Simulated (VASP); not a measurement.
# NiO (Fm-3m) in VASP: notebook

The runs below take NiO through single point, with PBE.

Everything below comes from runs of VASP 6.6.1. Logs are shortened: lines on timing, memory, paths and dates and some standing lists are left out, and cuts for length are marked.

### Step 1. The cell of the first run

The structure is cubic, space group Fm-3m (No. 225). Conventional cell: a = 4.172 Å, b = 4.172 Å, c = 4.172 Å, α = 90.00°, β = 90.00°, γ = 90.00°. Ni (site symmetry m-3m) has 6 O at 2.09 Å within 2.8 Å. Within 2.8 Å of O (site symmetry m-3m) lie 6 Ni at 2.09 Å.

### Step 2. Single point, PBE, collinear spin, zero start

INCAR reads:

```
ALGO = Normal
EDIFF = 1E-6
ENCUT = 600
GGA = PE
GGA_COMPAT = F
ISIF = 2
ISMEAR = 1
ISPIN = 2
LASPH = T
LCHARG = F
LMAXMIX = 4
LORBIT = 11
LREAL = F
LWAVE = F
MAGMOM = 0 0
NBANDS = 19
NELM = 200
NUPDOWN = 0.0
PREC = Accurate
SIGMA = 0.1
```

KPOINTS reads:

```
k-points
0
Gamma
  9 9 9
```

POSCAR reads:

```
NiO
1.0
    0.0000000000      2.0859016400      2.0859016400
    2.0859016400      0.0000000000      2.0859016400
    2.0859016400      2.0859016400      0.0000000000
Ni O
1 1
Direct
    0.0000000000      0.0000000000      0.0000000000
    0.5000000000      0.5000000000      0.5000000000
```

Potentials or basis: VASP PAW PBE potentials, release 64 (Ni, O).

Command:

```
$ cat potpaw_PBE.64/Ni/POTCAR potpaw_PBE.64/O/POTCAR > POTCAR
$ mpirun -np 1 vasp_std > vasp.out
```

OUTCAR:

```text
EDIFF = 1E-6
   ENCUT = 600
   GGA = PE
   ISIF = 2
   ISMEAR = 1
   ISPIN = 2
   LASPH = T
   LORBIT = 11
   LREAL = F
   NELM = 200
   NUPDOWN = 0.0
   PREC = Accurate

 ion  position               nearest neighbor table
   1  0.000  0.000  0.000-   2 2.09   2 2.09   2 2.09   2 2.09   2 2.09   2 2.09
   2  0.500  0.500  0.500-   1 2.09   1 2.09   1 2.09   1 2.09   1 2.09   1 2.09

  LATTYP: Found a face centered cubic cell.
 ALAT       =     4.1718032800

  Lattice vectors:

 A1 = (   0.0000000000,   2.0859016400,   2.0859016400)
 A2 = (   2.0859016400,   0.0000000000,   2.0859016400)
 A3 = (   2.0859016400,   2.0859016400,   0.0000000000)

Analysis of symmetry for initial positions (statically):
=====================================================================
 Subroutine PRICEL returns:
 Original cell was already a primitive cell.

 Routine SETGRP: Setting up the symmetry group for a
 face centered cubic supercell.

 Subroutine GETGRP returns: Found 48 space group operations
 (whereof 48 operations were pure point group operations)
 out of a pool of 48 trial point group operations.

The static configuration has the point symmetry O_h .

Analysis of symmetry for dynamics (positions and initial velocities):
=====================================================================
 Subroutine PRICEL returns:
 Original cell was already a primitive cell.

 Routine SETGRP: Setting up the symmetry group for a
 face centered cubic supercell.

 Subroutine GETGRP returns: Found 48 space group operations
 (whereof 48 operations were pure point group operations)
 out of a pool of 48 trial point group operations.

The dynamic configuration has the point symmetry O_h .

Analysis of structural, dynamic, and magnetic symmetry:
=====================================================================
 Subroutine PRICEL returns:
 Original cell was already a primitive cell.

 Routine SETGRP: Setting up the symmetry group for a
 face centered cubic supercell.

 Subroutine GETGRP returns: Found 48 space group operations
 (whereof 48 operations were pure point group operations)
 out of a pool of 48 trial point group operations.

The overall configuration has the point symmetry O_h .

 Subroutine INISYM returns: Found 48 space group operations
 (whereof 48 operations are pure point group operations),
 and found     1 'primitive' translations

[... 115 lines left out ...]
  volume/ion in A,a.u.               =       9.08        61.25
  Fermi-wavevector in a.u.,A,eV,Ry     =   1.569680  2.966264 33.523312  2.463894
  Thomas-Fermi vector in A             =   2.671526
   LORBIT       =     11    0 simple, 1 ext, 2 COOP (PROOUT), +10 PAW based schemes
   GGA     = PE    functional components
   LHFCALC =     F    Hartree Fock is set to
   AEXX    =    0.0000 exact exchange contribution
   IVDW    =     0    specifies the selected vdW correction
   LEPSILON=     F    determine dielectric tensor
   LRPA    =     F    only Hartree local field effects (RPA)
 spin polarized calculation
 Methfessel and Paxton  Order N= 1 SIGMA  =   0.10
  energy-cutoff  :      600.00
  volume of cell :       18.15
 maximum number of plane-waves:       620
   NGX = 11   NGY = 11   NGZ = 11

 number of electron      16.0000001 magnetization      -0.0000000

 number of electron      16.0000001 magnetization       0.0000000

 Free energy of the ion-electron system (eV)
  ---------------------------------------------------
  ext. energy  EPLUGINS =         0.00000000
  ---------------------------------------------------
  free energy    TOTEN  =       -11.37843092 eV

  energy without entropy =      -11.37674649  energy(sigma->0) =      -11.37786944

 E-fermi :   7.9070     XC(G=0): -12.7054

 val. band max:        7.8867584008   @ k =   0.4444   0.2222   0.0000
 cond. band min:       7.9116414809   @ k =   0.3333   0.2222   0.0000
 fundamental gap:      0.0248830800
 Fermi energy:         7.9069787206

 spin component 1

 k-point     1 :       0.0000    0.0000    0.0000
  band No.  band energies     occupation
      1     -12.5594      1.00000
      2       4.7984      1.00000
      3       4.7984      1.00000
      4       4.7984      1.00000
      5       6.0418      1.00000
      6       6.0418      1.00000
[... 517 lines left out ...]
     18      40.7418      0.00000
     19      42.0896      0.00000

 [... further k-points ...]

 spin component 2

 k-point     1 :       0.0000    0.0000    0.0000
  band No.  band energies     occupation
      1     -12.5595      1.00000
      2       4.7984      1.00000
      3       4.7984      1.00000
      4       4.7984      1.00000
      5       6.0418      1.00000
      6       6.0418      1.00000
[... 517 lines left out ...]
     18      40.7418      0.00000
     19      42.0896      0.00000

 [... further k-points ...]

------------------------ aborting loop because EDIFF is reached ----------------------------------------

  FORCE on cell =-STRESS in cart. coord.  units (eV):
  Direction    XX          YY          ZZ          XY          YZ          ZX
  --------------------------------------------------------------------------------------
  -------------------------------------------------------------------------------------
  Total       -0.2523908     -0.2523908     -0.2523908      0.0000000      0.0000000      0.0000000
  in kB      -22.2778167    -22.2778167    -22.2778167      0.0000000      0.0000000      0.0000000
  external PRESSURE =     -22.2778167 kB  Pullay stress =       0.0000000 kB

 VOLUME and BASIS-vectors are now :
 -----------------------------------------------------------------------------
  energy-cutoff  :      600.00
  volume of cell :       18.15
      direct lattice vectors                 reciprocal lattice vectors
     0.000000000  2.085901640  2.085901640    -0.239704495  0.239704495  0.239704495
     2.085901640  0.000000000  2.085901640     0.239704495 -0.239704495  0.239704495
     2.085901640  2.085901640  0.000000000     0.239704495  0.239704495 -0.239704495

 POSITION                                       TOTAL-FORCE (eV/Angst)
 -----------------------------------------------------------------------------------
      0.00000      0.00000      0.00000        -0.000000      0.000000     -0.000000
      2.08590      2.08590      2.08590         0.000000      0.000000      0.000000
 -----------------------------------------------------------------------------------
    total drift:                                0.000000     -0.000000     -0.000000

  FREE ENERGIE OF THE ION-ELECTRON SYSTEM (eV)
  ---------------------------------------------------
  free  energy   TOTEN  =       -11.3784309178 eV

  energy  without entropy=      -11.3767464919  energy(sigma->0) =      -11.37786944

 total charge

# of ion       s       p       d       tot
------------------------------------------
    1        0.325   0.388   8.346   9.060
    2        1.570   3.365   0.000   4.936
--------------------------------------------------
tot          1.896   3.754   8.346  13.996

 magnetization (x)

# of ion       s       p       d       tot
------------------------------------------
    1        0.000  -0.000  -0.000  -0.000
    2        0.000  -0.000   0.000   0.000
--------------------------------------------------
tot          0.000  -0.000  -0.000  -0.000
```

stdout:

```text
POSCAR found type information on POSCAR NiO
 POSCAR found :  2 types and       2 ions
 scaLAPACK will be used
 LDA part: xc-table for (Slater+PW92), standard interpolation
 POSCAR, INCAR and KPOINTS ok, starting setup
 FFT: planning ... GRIDC
 FFT: planning ... GRID_SOFT
 FFT: planning ... GRID
 WAVECAR not read
 entering main loop
```

Run time: 20 s. Hardware: 1 thread of Intel Xeon 8481C, shared host; peak memory 0.16 GiB.

Results:

```
Free energy                                           : -11.3784 eV
Pressure                                              : -2.2 GPa
Net moment                                            : 0.00 μB per cell
Valence electrons inside the program's atomic spheres : Ni 9.06; O 4.94
```

Caveat: the total moment is fixed, so each spin has its own Fermi level.

### Step 3. Single point, PBE, collinear spin, ferromagnetic start

INCAR reads:

```
PREC = Accurate
ENCUT = 600
EDIFF = 1E-6
ISMEAR = 1
SIGMA = 0.1
LREAL = F
LASPH = T
NELM = 200
ALGO = Normal
ISIF = 2
LWAVE = F
LCHARG = F
ISPIN = 2
MAGMOM = 0.56 0.07
LORBIT = 11
NUPDOWN = 0.6
LMAXMIX = 4
GGA = PE
NBANDS = 19
GGA_COMPAT = F
```

KPOINTS reads:

```
regular mesh
0
Gamma
  9 9 9
```

POSCAR is that of step 2.

Potentials or basis: VASP PAW PBE potentials, release 64 (Ni, O).

Command:

```
$ cat potpaw_PBE.64/Ni/POTCAR potpaw_PBE.64/O/POTCAR > POTCAR
$ mpirun -np 1 vasp_std > vasp.out
```

OUTCAR:

```text
PREC = Accurate
   ENCUT = 600
   EDIFF = 1E-6
   ISMEAR = 1
   LREAL = F
   LASPH = T
   NELM = 200
   ISIF = 2
   ISPIN = 2
   LORBIT = 11
   NUPDOWN = 0.6
   GGA = PE

 ion  position               nearest neighbor table
   1  0.000  0.000  0.000-   2 2.09   2 2.09   2 2.09   2 2.09   2 2.09   2 2.09
   2  0.500  0.500  0.500-   1 2.09   1 2.09   1 2.09   1 2.09   1 2.09   1 2.09

  LATTYP: Found a face centered cubic cell.
 ALAT       =     4.1718032800

  Lattice vectors:

 A1 = (   0.0000000000,   2.0859016400,   2.0859016400)
 A2 = (   2.0859016400,   0.0000000000,   2.0859016400)
 A3 = (   2.0859016400,   2.0859016400,   0.0000000000)

Analysis of symmetry for initial positions (statically):
=====================================================================
 Subroutine PRICEL returns:
 Original cell was already a primitive cell.

 Routine SETGRP: Setting up the symmetry group for a
 face centered cubic supercell.

 Subroutine GETGRP returns: Found 48 space group operations
 (whereof 48 operations were pure point group operations)
 out of a pool of 48 trial point group operations.

The static configuration has the point symmetry O_h .

Analysis of symmetry for dynamics (positions and initial velocities):
=====================================================================
 Subroutine PRICEL returns:
 Original cell was already a primitive cell.

 Routine SETGRP: Setting up the symmetry group for a
 face centered cubic supercell.

 Subroutine GETGRP returns: Found 48 space group operations
 (whereof 48 operations were pure point group operations)
 out of a pool of 48 trial point group operations.

The dynamic configuration has the point symmetry O_h .

Analysis of structural, dynamic, and magnetic symmetry:
=====================================================================
 Subroutine PRICEL returns:
 Original cell was already a primitive cell.

 Routine SETGRP: Setting up the symmetry group for a
 face centered cubic supercell.
[... 147 lines left out ...]
  ext. energy  EPLUGINS =         0.00000000
  ---------------------------------------------------
  free energy    TOTEN  =       -11.39321597 eV

  energy without entropy =      -11.39177519  energy(sigma->0) =      -11.39273571

 E-fermi :   7.9916     XC(G=0): -12.7049

 val. band max:        7.9775533398   @ k =  -0.3333   0.3333   0.1111
 cond. band min:       7.8861801531   @ k =  -0.3333   0.1111   0.0000
 fundamental gap:     -0.0913731867
 Fermi energy:         7.8188380137

 spin component 1

 k-point     1 :       0.0000    0.0000    0.0000
  band No.  band energies     occupation
      1     -12.5832      1.00000
      2       4.7742      1.00000
      3       4.7742      1.00000
      4       4.7742      1.00000
      5       5.8669      1.00000
      6       5.8670      1.00000
[... 517 lines left out ...]
     18      40.7346      0.00000
     19      42.0159      0.00000

 [... further k-points ...]

 spin component 2

 k-point     1 :       0.0000    0.0000    0.0000
  band No.  band energies     occupation
      1     -12.4757      1.00000
      2       4.8951      1.00000
      3       4.8951      1.00000
      4       4.8951      1.00000
      5       6.1583      1.00000
      6       6.1584      1.00000
[... 517 lines left out ...]
     18      40.7647      0.00000
     19      42.1702      0.00000

 [... further k-points ...]

------------------------ aborting loop because EDIFF is reached ----------------------------------------

  FORCE on cell =-STRESS in cart. coord.  units (eV):
  Direction    XX          YY          ZZ          XY          YZ          ZX
  --------------------------------------------------------------------------------------
  -------------------------------------------------------------------------------------
  Total       -0.1261405     -0.1261405     -0.1261405      0.0000000      0.0000000      0.0000000
  in kB      -11.1340597    -11.1340597    -11.1340597      0.0000000      0.0000000      0.0000000
  external PRESSURE =     -11.1340597 kB  Pullay stress =       0.0000000 kB

 VOLUME and BASIS-vectors are now :
 -----------------------------------------------------------------------------
  energy-cutoff  :      600.00
  volume of cell :       18.15
      direct lattice vectors                 reciprocal lattice vectors
     0.000000000  2.085901640  2.085901640    -0.239704495  0.239704495  0.239704495
     2.085901640  0.000000000  2.085901640     0.239704495 -0.239704495  0.239704495
     2.085901640  2.085901640  0.000000000     0.239704495  0.239704495 -0.239704495

 POSITION                                       TOTAL-FORCE (eV/Angst)
 -----------------------------------------------------------------------------------
      0.00000      0.00000      0.00000        -0.000000     -0.000000     -0.000000
      2.08590      2.08590      2.08590         0.000000      0.000000      0.000000
 -----------------------------------------------------------------------------------
    total drift:                                0.000000     -0.000000     -0.000000

  FREE ENERGIE OF THE ION-ELECTRON SYSTEM (eV)
  ---------------------------------------------------
  free  energy   TOTEN  =       -11.3932159717 eV

  energy  without entropy=      -11.3917751882  energy(sigma->0) =      -11.39273571

 total charge

# of ion       s       p       d       tot
------------------------------------------
    1        0.326   0.391   8.336   9.053
    2        1.569   3.371   0.000   4.940
--------------------------------------------------
tot          1.895   3.763   8.336  13.993

 magnetization (x)

# of ion       s       p       d       tot
------------------------------------------
    1        0.006   0.007   0.512   0.525
    2        0.011   0.051   0.000   0.062
--------------------------------------------------
tot          0.016   0.058   0.512   0.587
```

OSZICAR:

```text
N       E                     dE             d eps       ncg     rms          rms(c)
DAV:   1     0.928810906213E+02    0.92881E+02   -0.76067E+03  2836   0.116E+03
DAV:   2    -0.758112144825E+01   -0.10046E+03   -0.87138E+02  2771   0.254E+02
DAV:   3    -0.135279806736E+02   -0.59469E+01   -0.56154E+01  3041   0.612E+01
DAV:   4    -0.135851915427E+02   -0.57211E-01   -0.57094E-01  2981   0.586E+00
DAV:   5    -0.135860295620E+02   -0.83802E-03   -0.83792E-03  3069   0.709E-01    0.133E+01
DAV:   6    -0.128418970675E+02    0.74413E+00   -0.92544E+00  3511   0.549E+01    0.151E+01
DAV:   7    -0.114624943895E+02    0.13794E+01   -0.49852E+00  3382   0.465E+01    0.529E+00
DAV:   8    -0.113968071014E+02    0.65687E-01   -0.22280E-01  3543   0.787E+00    0.234E+00
DAV:   9    -0.113953054657E+02    0.15016E-02   -0.19424E-02  2929   0.123E+00    0.738E-01
DAV:  10    -0.113931099116E+02    0.21956E-02   -0.38293E-03  3517   0.133E+00    0.730E-02
DAV:  11    -0.113932118430E+02   -0.10193E-03   -0.59952E-04  3621   0.291E-01    0.604E-02
DAV:  12    -0.113932128324E+02   -0.98944E-06   -0.53250E-05  3590   0.124E-01    0.131E-02
DAV:  13    -0.113932158402E+02   -0.30078E-05   -0.51514E-06  2898   0.251E-02    0.625E-03
DAV:  14    -0.113932159717E+02   -0.13147E-06   -0.64727E-07  1967   0.128E-02
   1 F= -.11393216E+02 E0= -.11392736E+02  d E =-.144078E-02  mag=     0.6000
```

stdout:

```text
POSCAR found type information on POSCAR NiO
 POSCAR found :  2 types and       2 ions
 scaLAPACK will be used
 LDA part: xc-table for (Slater+PW92), standard interpolation
 POSCAR, INCAR and KPOINTS ok, starting setup
 FFT: planning ... GRIDC
 FFT: planning ... GRID_SOFT
 FFT: planning ... GRID
 WAVECAR not read
 entering main loop
```

Run time: 18 s. Hardware: 1 thread of Intel Xeon 8481C, shared host; peak memory 0.16 GiB.

Results:

```yaml
Free_energy: -11.3932 eV
Pressure: -1.1 GPa
Net_moment: 0.60 μB per cell
Site_moments: Ni +0.53; O +0.06 μB
Valence_electrons_inside_the_program's_atomic_spheres: Ni 9.05; O 4.94
```

Caveat: the total moment is fixed, so each spin has its own Fermi level and the state may be an excited one; a cell with one magnetic atom can't hold antiferromagnetic order, which such compounds often take.
